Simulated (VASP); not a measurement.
# H3C19 in VASP: single point with PBE

Aim: the single point of H3C19 with PBE.

Everything below comes from runs of VASP 6.6.1. Logs are shortened: lines on timing, memory, paths and dates and some standing lists are left out, and cuts for length are marked.

### 1 The cell of the first run

The cell holds a slab with vacuum, 22 atoms: a = 7.398 Å, b = 7.398 Å, c = 11.000 Å, α = 90.00°, β = 90.00°, γ = 120.00°.

### 2 Single point, PBE, collinear spin

Input file INCAR:

```
  PREC = Accurate
  ENCUT = 520
  EDIFF = 1E-7
  ISMEAR = -1
  SIGMA = 0.05
  LREAL = Auto
  LASPH = T
  NELM = 150
  ALGO = Normal
  ISIF = 2
  LWAVE = F
  LCHARG = T
  ISPIN = 2
  MAGMOM = 0 0 0 0 0 0 0 0 0 0 0 0 0 0 0 0 0 0 1 0 0 0
  LORBIT = 11
  GGA = PE
  LELF = T
  LVHAR = T
  NBANDS = 60
```

Input file KPOINTS:

```
regular mesh
0
Gamma
  2 2 1
```

Input file POSCAR:

```
H3C19
1.0
    7.3980000000      0.0000000000      0.0000000000
   -3.6990000000      6.4068560000      0.0000000000
    0.0000000000      0.0000000000     11.0000000000
C H
19 3
Direct
   -0.0126977536     -0.0096615251      0.0772363636
    0.2076069966      0.1010480023      0.0686545455
   -0.0272645771      0.2924835520      0.0793090909
    0.1975133179      0.4270893555      0.0774545455
   -0.0223903177      0.6333215543      0.0863272727
    0.1934700889      0.7656641573      0.0962181818
    0.3121481502     -0.0060091877      0.0676363636
    0.5309602293      0.1073381390      0.0771181818
    0.3055834628      0.3213588693      0.0738909091
    0.5260847589      0.4447891446      0.0797363636
    0.3090948983      0.6532533274      0.0880000000
    0.5107583441      0.7580941417      0.0902090909
    0.6304898034     -0.0175280980      0.0947090909
    0.8431238643      0.0757313728      0.0813363636
    0.6367573926      0.3318008084      0.0686818182
    0.8581318862      0.4138847510      0.0794545455
    0.6379799150      0.6669573969      0.1191818182
    0.8801599236      0.7785409880      0.0819727273
    0.6376893762      0.6306369302      0.2746454545
    0.4733187426      0.5229554090      0.2842090909
    0.7340249233      0.5554518472      0.2786909091
    0.6594925964      0.7838946279      0.2888090909
```

Potentials or basis: VASP PAW PBE potentials, release 64 (C, H).

Launch:

```bash
cat potpaw_PBE.64/C/POTCAR potpaw_PBE.64/H/POTCAR > POTCAR
mpirun -np 1 vasp_std > vasp.out
```

OUTCAR:

```text
PREC = Accurate
   ENCUT = 520
   EDIFF = 1E-7
   ISMEAR = -1
   LREAL = Auto
   LASPH = T
   NELM = 150
   ISIF = 2
   ISPIN = 2
   LORBIT = 11
   GGA = PE

 ion  position               nearest neighbor table
   1  0.987  0.990  0.077-  18 1.36   2 1.41  14 1.49
   2  0.208  0.101  0.069-   7 1.36   1 1.41   9 1.42
   3  0.973  0.292  0.079-  14 1.40   4 1.45  16 1.51
   4  0.198  0.427  0.077-   9 1.37   3 1.45  11 1.45
   5  0.978  0.633  0.086-   6 1.40  16 1.41  18 1.57
   6  0.193  0.766  0.096-   5 1.40  11 1.46   7 1.50
[... 8 lines left out ...]
  15  0.637  0.332  0.069-  10 1.44  16 1.44   8 1.44
  16  0.858  0.414  0.079-   5 1.41  15 1.44   3 1.51
  17  0.638  0.667  0.119-  12 1.44  10 1.49  18 1.61  19 1.73
  18  0.880  0.779  0.082-   1 1.36   5 1.57  17 1.61
  19  0.638  0.631  0.275-  22 1.07  20 1.08  21 1.10  17 1.73
  20  0.473  0.523  0.284-  19 1.08
  21  0.734  0.555  0.279-  19 1.10
  22  0.659  0.784  0.289-  19 1.07

  LATTYP: Found a hexagonal cell.
 ALAT       =     7.3980000000
 C/A-ratio  =     1.4868883482

  Lattice vectors:

 A1 = (   7.3980000000,   0.0000000000,   0.0000000000)
 A2 = (  -3.6990000000,   6.4068560000,   0.0000000000)
 A3 = (   0.0000000000,   0.0000000000,  11.0000000000)

Analysis of symmetry for initial positions (statically):
=====================================================================
 Subroutine PRICEL returns:
 Original cell was already a primitive cell.

 Routine SETGRP: Setting up the symmetry group for a
 hexagonal supercell.

 Subroutine GETGRP returns: Found  1 space group operations
 (whereof  1 operations were pure point group operations)
 out of a pool of 24 trial point group operations.

The static configuration has the point symmetry C_1 .

Analysis of symmetry for dynamics (positions and initial velocities):
=====================================================================
 Subroutine PRICEL returns:
 Original cell was already a primitive cell.

 Routine SETGRP: Setting up the symmetry group for a
 hexagonal supercell.

 Subroutine GETGRP returns: Found  1 space group operations
 (whereof  1 operations were pure point group operations)
 out of a pool of 24 trial point group operations.

The dynamic configuration has the point symmetry C_1 .

Analysis of structural, dynamic, and magnetic symmetry:
=====================================================================
 Subroutine PRICEL returns:
 Original cell was already a primitive cell.

 Routine SETGRP: Setting up the symmetry group for a
 hexagonal supercell.

 Subroutine GETGRP returns: Found  1 space group operations
 (whereof  1 operations were pure point group operations)
 out of a pool of 24 trial point group operations.

The overall configuration has the point symmetry C_1 .

 Subroutine INISYM returns: Found  1 space group operations
 (whereof  1 operations are pure point group operations),
 and found     1 'primitive' translations

----------------------------------------------------------------------------------------

                                     Primitive cell

  volume of cell :     521.3771

  direct lattice vectors                    reciprocal lattice vectors
     7.398000000  0.000000000  0.000000000     0.135171668  0.078041398  0.000000000
    -3.699000000  6.406856000  0.000000000     0.000000000  0.156082796  0.000000000
     0.000000000  0.000000000 11.000000000     0.000000000  0.000000000  0.090909091

  length of vectors
     7.398000000  7.398000054 11.000000000     0.156082797  0.156082796  0.090909091

  position of ions in fractional coordinates (direct lattice)
     0.987302246  0.990338475  0.077236364
     0.207606997  0.101048002  0.068654546
     0.972735423  0.292483552  0.079309091
     0.197513318  0.427089356  0.077454545
     0.977609682  0.633321554  0.086327273
     0.193470089  0.765664157  0.096218182
[... 14 lines left out ...]
     0.734024923  0.555451847  0.278690909
     0.659492596  0.783894628  0.288809091

  ion indices of the primitive-cell ions
   primitive index   ion index
                 1           1
                 2           2
                 3           3
                 4           4
                 5           5
                 6           6
[... 14 lines left out ...]
                21          21
                22          22

----------------------------------------------------------------------------------------

 KPOINTS: regular mesh

Automatic generation of k-mesh.
 Grid dimensions read from file:
 generate k-points for:    2    2    1

 Generating k-lattice:

  Cartesian coordinates                     Fractional coordinates (reciprocal lattice)
     0.067585834  0.039020699  0.000000000     0.500000000 -0.000000000  0.000000000
     0.000000000  0.078041398  0.000000000     0.000000000  0.500000000  0.000000000
     0.000000000  0.000000000  0.090909091     0.000000000  0.000000000  1.000000000

  Length of vectors
     0.078041399  0.078041398  0.090909091

  Shift w.r.t. Gamma in fractional coordinates (k-lattice)
     0.000000000  0.000000000  0.000000000

 Subroutine IBZKPT returns following result:
 ===========================================

 Found      4 irreducible k-points:

 Following reciprocal coordinates:
            Coordinates               Weight
  0.000000  0.000000  0.000000      1.000000
  0.500000 -0.000000  0.000000      1.000000
  0.000000  0.500000  0.000000      1.000000
  0.500000  0.500000  0.000000      1.000000
   k-points           NKPTS =      4   k-points in BZ     NKDIM =      4   number of bands    NBANDS=     60
   number of dos      NEDOS =    301   number of ions     NIONS =     22
   total plane-waves  NPLWV = 263424
   dimension x,y,z NGX =    56 NGY =   56 NGZ =   84
   dimension x,y,z NGXF=   112 NGYF=  112 NGZF=  168
   ions per type =              19   3
   NGX,Y,Z   is equivalent  to a cutoff of  12.58, 12.58, 12.70 a.u.
   NGXF,Y,Z  is equivalent  to a cutoff of  25.17, 25.17, 25.39 a.u.
 SYSTEM =  unknown system
   PREC   = accura    normal or accurate (medium, high low for compatibility)
   ISTART =      0    job   : 0-new  1-cont  2-samecut
   ICHARG =      2    charge: 1-file 2-atom 10-const
   ISPIN  =      2    spin polarized calculation?
   LNONCOLLINEAR =      F non collinear calculations
   LSORBIT =      F    spin-orbit coupling
   LASPH  =      T    aspherical Exc in radial PAW
   ENCUT  =  520.0 eV  38.22 Ry    6.18 a.u.  13.76 13.76 20.45*2*pi/ulx,y,z
   NELM   =    150;   NELMIN=  2; NELMDL= -5     # of ELM steps
   EDIFF  = 0.1E-06   stopping-criterion for ELM
   LREAL  =      T    real-space projection
   EDIFFG = 0.1E-05   stopping-criterion for IOM
   NSW    =      0    number of steps for IOM
   IBRION =     -1    ionic relax: 0-MD 1-quasi-New 2-CG
   NFREE  =      0    steps in history (QN), initial steepest desc. (CG)
   ISIF   =      2    stress and relaxation
   ISYM   =      2    0-nonsym 1-usesym 2-fastsym
   POTIM  = 0.5000    time-step for ionic-motion
   TEBEG  =    0.0;   TEEND  =   0.0 temperature during run
   PSTRESS=    0.0 pullay stress
   NELECT =      79.0000    total number of electrons
   NUPDOWN=      -1.0000    fix difference up-down
   EMIN   =  10.00;   EMAX   =-10.00  energy-range for DOS
   EFERMI =   0.00;   METHOD = LEGACY
   ISMEAR =    -1;   SIGMA  =   0.05  broadening in eV -4-tet -1-fermi 0-gaus
   EFERMI_NEDOS =   21; number of points for ismear=-14 and -15
   IALGO  =     38    algorithm
   IMIX   =      4    mixing-type and parameters
     AMIX     =   0.40;   BMIX     =  1.00
     AMIX_MAG =   1.60;   BMIX_MAG =  1.00
  volume/ion in A,a.u.               =      23.70       159.93
  Fermi-wavevector in a.u.,A,eV,Ry     =   0.872770  1.649296 10.363934  0.761728
  Thomas-Fermi vector in A             =   1.992066
   LORBIT       =     11    0 simple, 1 ext, 2 COOP (PROOUT), +10 PAW based schemes
   GGA     = PE    functional components
   LHFCALC =     F    Hartree Fock is set to
   AEXX    =    0.0000 exact exchange contribution
   IVDW    =     0    specifies the selected vdW correction
   LEPSILON=     F    determine dielectric tensor
   LRPA    =     F    only Hartree local field effects (RPA)
 spin polarized calculation
  energy-cutoff  :      520.00
  volume of cell :      521.38
 maximum number of plane-waves:     14099
 NGX is ok and might be reduce to    56

 number of electron      78.9999999 magnetization       0.9749740

 Free energy of the ion-electron system (eV)
  ---------------------------------------------------
  ext. energy  EPLUGINS =         0.00000000
  ---------------------------------------------------
  free energy    TOTEN  =      -180.25880369 eV

  energy without entropy =     -180.25001970  energy(sigma->0) =     -180.25441170

 E-fermi :  -1.1428     XC(G=0):  -4.3989

 val. band max:       -1.3197213166   @ k =   0.0000   0.5000   0.0000
 cond. band min:      -0.9834850927   @ k =   0.0000   0.0000   0.0000
 fundamental gap:      0.3362362239
 Fermi energy:        -1.1428499312

 spin component 1

 k-point     1 :       0.0000    0.0000    0.0000
  band No.  band energies     occupation
      1     -20.7767      1.00000
      2     -18.6719      1.00000
      3     -18.3482      1.00000
      4     -18.1649      1.00000
      5     -18.0165      1.00000
      6     -17.9728      1.00000
[... 43 lines left out ...]
     50       3.7632      0.00000
     51       4.5350      0.00000
[... 160 lines left out ...]
     50       4.0987      0.00000
     51       4.3436      0.00000
 Fermi energy:        -1.1428499312

 spin component 2

 k-point     1 :       0.0000    0.0000    0.0000
  band No.  band energies     occupation
      1     -20.7150      1.00000
      2     -18.6066      1.00000
      3     -18.2900      1.00000
      4     -18.1249      1.00000
      5     -17.9650      1.00000
      6     -17.9033      1.00000
[... 43 lines left out ...]
     50       3.9013      0.00000
     51       4.5767      0.00000
[... 160 lines left out ...]
     50       4.1632      0.00000
     51       4.4393      0.00000
 [bands above 51 left out]

------------------------ aborting loop because EDIFF is reached ----------------------------------------

  FORCE on cell =-STRESS in cart. coord.  units (eV):
  Direction    XX          YY          ZZ          XY          YZ          ZX
  --------------------------------------------------------------------------------------
  -------------------------------------------------------------------------------------
  Total        8.5090650      3.6791358     -0.9777305      1.9549797      2.0570197      0.6324647
  in kB       26.1481188     11.3058814     -3.0045386      6.0075978      6.3211639      1.9435464
  external PRESSURE =      11.4831539 kB  Pullay stress =       0.0000000 kB

 VOLUME and BASIS-vectors are now :
 -----------------------------------------------------------------------------
  energy-cutoff  :      520.00
  volume of cell :      521.38
      direct lattice vectors                 reciprocal lattice vectors
     7.398000000  0.000000000  0.000000000     0.135171668  0.078041398  0.000000000
    -3.699000000  6.406856000  0.000000000     0.000000000  0.156082796  0.000000000
     0.000000000  0.000000000 11.000000000     0.000000000  0.000000000  0.090909091

 POSITION                                       TOTAL-FORCE (eV/Angst)
 -----------------------------------------------------------------------------------
      3.64080      6.34496      0.84960        -1.832645     -1.964756     -0.189789
      1.16210      0.64740      0.75520        -2.821080      1.331504     -0.378673
      6.11440      1.87390      0.87240        -4.242975      4.155380     -0.110594
     -0.11860      2.73630      0.85200        -2.564431     -0.873227      0.715102
      4.88970      4.05760      0.94960        -2.883049      4.596309     -0.006130
     -1.40090      4.90550      1.05840         1.725738     -0.620211     -2.544052
[... 14 lines left out ...]
      3.37570      3.55870      3.06560        -0.250467      0.902553      0.958365
      1.97930      5.02230      3.17690         0.936377      0.832476      1.619374
 -----------------------------------------------------------------------------------
    total drift:                               -0.002943      0.007462     -0.007144

  FREE ENERGIE OF THE ION-ELECTRON SYSTEM (eV)
  ---------------------------------------------------
  free  energy   TOTEN  =      -180.2588036933 eV

  energy  without entropy=     -180.2500196990  energy(sigma->0) =     -180.25441170

 total charge

# of ion       s       p       d       tot
------------------------------------------
    1        0.867   1.804   0.000   2.671
    2        0.877   1.845   0.000   2.721
    3        0.857   1.731   0.000   2.588
    4        0.861   1.792   0.000   2.653
    5        0.857   1.733   0.000   2.590
    6        0.854   1.734   0.000   2.588
[... 14 lines left out ...]
   21        0.621   0.046   0.000   0.667
   22        0.646   0.053   0.000   0.699
--------------------------------------------------
tot         18.317  33.828   0.000  52.145

 magnetization (x)

# of ion       s       p       d       tot
------------------------------------------
    1       -0.003  -0.031   0.000  -0.035
    2        0.004   0.057   0.000   0.060
    3       -0.004  -0.031   0.000  -0.035
    4        0.006   0.098   0.000   0.104
    5       -0.004  -0.036   0.000  -0.040
    6        0.004   0.038   0.000   0.041
[... 14 lines left out ...]
   21       -0.002   0.001   0.000  -0.001
   22       -0.002   0.001   0.000  -0.001
--------------------------------------------------
tot          0.019   0.501   0.000   0.520
```

Wall time 6.5 min (1 thread of Intel Xeon 6975P-C (Granite Rapids), shared host); peak memory 0.8 GiB.

Results:

| Quantity | Value |
| --- | --- |
| Free energy | -180.2588 eV |
| Largest force | 6.299 eV/Å |
| Band gap on the k mesh | 0.34 eV (least direct gap 0.40 eV) |
| Net moment | 0.97 μB per cell |
| Site moments | C -0.04, +0.06, +0.10, +0.04, -0.03, +0.05, +0.09, +0.07, -0.01, +0.12, +0.08 (each value once); H -0.00 μB |
| Valence electrons inside the program's atomic spheres | C 2.67, 2.72, 2.59, 2.65, 2.62, 2.71, 2.60, 2.73, 2.76, 2.66, 2.61, 2.53, 2.52, 2.58 (each value once); H 0.71, 0.67, 0.70 |

Forces in eV/Å, atoms in the order of the input:
```
C   -1.833 -1.965 -0.190
C   -2.821  1.332 -0.379
C   -4.243  4.155 -0.111
C   -2.564 -0.873  0.715
C   -2.883  4.596 -0.006
C    1.726 -0.620 -2.544
C    0.868 -2.755  2.251
C   -0.055 -0.585 -0.444
C    3.094  0.950 -0.334
C    1.605 -1.662 -0.507
C   -4.996 -2.761 -0.058
C    4.176  4.592  1.074
C   -1.344 -0.059 -1.514
C    4.400  2.346  0.429
C    1.686 -1.566  1.054
C    0.843  0.657  0.028
C    3.131 -2.145 -0.663
C   -0.425 -4.596  1.196
C   -0.744 -0.131 -3.292
H   -0.305 -0.645  0.717
H   -0.250  0.903  0.958
H    0.936  0.832  1.619
```

Caveat: the k points lie up to 0.49 Å⁻¹ apart; a moment this small can come from the mesh or the smearing; the atoms stand as in a frame of molecular dynamics; there is no dipole correction, which matters where the two faces differ.
